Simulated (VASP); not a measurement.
Wanted: the native input for a VASP 6.6.1 run.

* Task: relaxation of cell and atoms
* Functional: r2SCAN
* Potentials or basis: VASP PAW PBE potentials, release 64 (H, Br)
* Cutoff: 600 eV
* k mesh: 6 × 6 × 4
* Occupations: gaussian, width 0.02 eV
* Spin: no spin polarisation
* Dipole correction: no
* Further INCAR settings: ALGO = Normal; EDIFF = 1e-06; IBRION = 2; EDIFFG = -0.02; NSW = 70; ISIF = 3

Crystal: HBr.

```
H Br
1.0
     3.25392   -2.70443    0.00000
     3.25392    2.70443    0.00000
     0.00000    0.00000    5.45231
H Br
2 2
Direct
  0.94407 0.05593 0.68171
  0.05593 0.94407 0.18171
  0.75137 0.24863 0.49729
  0.24863 0.75137 0.99729
```

These files were run (other wordings do the same):

POSCAR

```
HBr
1.0
    3.2539240000     -2.7044310000      0.0000000000
    3.2539240000      2.7044310000      0.0000000000
    0.0000000000      0.0000000000      5.4523060000
H Br
2 2
Direct
    0.9440700000      0.0559300000      0.6817120000
    0.0559300000      0.9440700000      0.1817120000
    0.7513660000      0.2486340000      0.4972880000
    0.2486340000      0.7513660000      0.9972880000
```

INCAR.step1

```
PREC = Accurate ; ENCUT = 600
ISMEAR = 0 ; SIGMA = 0.02
LREAL = False ; LASPH = True
NELM = 100 ; GGA = PE
ALGO = Normal ; EDIFF = 1E-4
LWAVE = True ; LCHARG = False
```

INCAR.step2

```
PREC = Accurate ; ENCUT = 600
EDIFF = 1E-6 ; ISMEAR = 0
SIGMA = 0.02 ; LREAL = False
LASPH = True ; NELM = 100
ALGO = Normal ; ISIF = 3
LWAVE = False ; LCHARG = False
METAGGA = R2SCAN ; LMIXTAU = True
IBRION = 2 ; NSW = 70
EDIFFG = -0.02 ; ISTART = 1
```

KPOINTS

```
regular mesh
0
Gamma
  6 6 4
```

Potentials or basis: VASP PAW PBE potentials, release 64 (H, Br).

Launch:

```bash
$ cat potpaw_PBE.64/H/POTCAR potpaw_PBE.64/Br/POTCAR > POTCAR
$ cp INCAR.step1 INCAR
$ mpirun -np 1 vasp_std > vasp.out
$ cp INCAR.step2 INCAR
$ mpirun -np 1 vasp_std > vasp.out
```

It gave:

```json
{
 "Pressure after relaxing": "0.0 GPa",
 "Largest force after relaxing": "0.012 eV/Å",
 "Band gap on the k mesh": "5.34 eV"
}
```

Caveat: the relaxation stopped at its first step, so nothing moved; the PAW data sets were made with another functional, which shifts forces and pressure a little.

Wall time 65 s on 1 thread of Intel(R) Xeon(R) 6975P-C (Granite Rapids) (shared host), peak memory 0.27 GiB.
